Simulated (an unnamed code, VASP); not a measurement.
## MgTl2PtC6N6 in VASP and in the unnamed code

```
Mg Tl Pt C N
1.0
     0.00000    5.44088    5.44088
     5.44088    0.00000    5.44088
     5.44088    5.44088    0.00000
Mg Tl Pt C N
1 2 1 6 6
Direct
  0.50000 0.50000 0.50000
  0.25000 0.25000 0.25000
  0.75000 0.75000 0.75000
  0.00000 0.00000 0.00000
  0.80618 0.19382 0.19382
  0.19382 0.80618 0.19382
  0.19382 0.19382 0.80618
  0.19382 0.80618 0.80618
  0.80618 0.19382 0.80618
  0.80618 0.80618 0.19382
  0.69892 0.30108 0.30108
  0.30108 0.69892 0.30108
  0.30108 0.30108 0.69892
  0.30108 0.69892 0.69892
  0.69892 0.30108 0.69892
  0.69892 0.69892 0.30108
```

Alike in both runs: functional PBE; k mesh 4 × 4 × 4; occupations gaussian, width 0.1 eV; no spin polarisation.

The unnamed code relaxed the structure, and its values are those at the end. VASP's run is a single point on that final structure, the one shown.

|  | VASP | unnamed code |
| --- | --- | --- |
| version | VASP 6.6.1 | unnamed code |
| potentials or method | VASP PAW PBE potentials, release 64 (Mg, Tl_d, Pt, C, N) | scalar-relativistic, plane waves, PAW |
| plane-wave cutoff (eV) | 520 | 420 |
| valence electrons in the cell | 92 | 108 |

VASP gave:

| Quantity | Value |
| --- | --- |
| gap on the k mesh at the Fermi level (eV) | none |
| pressure (GPa) | 0.4 |
| rms of the force components (eV/Å) | 0.214 |

Question: Which values does the unnamed code return?

Answer: gap on the k mesh at the Fermi level (eV): none; pressure (GPa): 0.1; rms of the force components (eV/Å): 0.003.

A gap of «none» marks a metal or a gap that the smearing closes. One of these differences is far larger than is usual between the two programs; its cause wasn't traced. With one functional, cell and mesh, what is left measures potentials, basis and numerics. VASP's potentials hold 92 valence electrons a cell and the unnamed code's 108, so a difference there can come from the potentials and not from the codes.

Neither program's run includes spin-orbit coupling. Noted on VASP's run: the standard files for N, O and F lose accuracy on very short bonds.

Time and hardware:

|  | VASP | unnamed code |
| --- | --- | --- |
| wall time | not given | 79 s |
| run on | 1 core | 1 thread |
| processor | AMD EPYC 9R45 (Zen 5) | Intel Xeon Platinum 8259CL (Skylake/Cascade Lake) |
| launch command | `mpirun -np 1 vasp_std > vasp.out` | `dft run input.yaml --threads 1 --pin off --max-ram 2560MiB --backend cpu --events-out ev --progress --plain --runs-dir out` |

Each run was timed once on a host shared with other jobs, which can slow it. The unnamed code's time covers its whole relaxation, of 7 steps. The unnamed code was a development build. These times show the scale of the cost.
